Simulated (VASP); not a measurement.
A run of VASP 6.6.1:

INCAR

```
SYSTEM = LiBr
PREC = Accurate ; ENCUT = 650
EDIFF = 1E-6 ; ISMEAR = -1
SIGMA = 0.05 ; LREAL = .False.
LASPH = .True. ; NELM = 120
ALGO = Normal ; ISIF = 2
LWAVE = .False. ; LCHARG = .True.
GGA = PS ; LELF = .True.
LVHAR = .True. ; NBANDS = 30
GGA_COMPAT = .False. ; NELMDL = -8
```

KPOINTS

```
regular mesh
0
Gamma
  6 6 1
  0 0 0
```

Contents of POSCAR:

```
LiBr
1.0
    2.7056570000      2.7056570000      0.0000000000
   -2.7056570000      2.7056570000      0.0000000000
    0.0000000000      0.0000000000     21.1169710000
Br Li
4 4
Direct
    0.4981950000      0.5018750000      0.3038010000
    0.4981290000      0.5016840000      0.5642830000
    0.9978960000      0.0017760000      0.4369590000
    0.9979980000      0.0014720000      0.6974390000
    0.9987020000      0.0017060000      0.3154120000
    0.9983300000      0.0015860000      0.5711470000
    0.4972940000      0.5013990000      0.4301400000
    0.4977590000      0.5010380000      0.6857940000
```

Potentials or basis: VASP PAW PBE potentials, release 64 (Br, Li_sv).

Run with:

```sh
$ cat potpaw_PBE.64/Br/POTCAR potpaw_PBE.64/Li_sv/POTCAR > POTCAR
$ mpirun -np 1 vasp_std > vasp.out
```

Hardware: 1 thread of AMD EPYC 7R13 (shared host).

Task: How long does it take, and how much memory?

Result: Wall time 12 min on 1 thread of AMD EPYC 7R13, on a shared host, peak memory 0.5 GiB. Counts: scf iterations 24, k points 20.
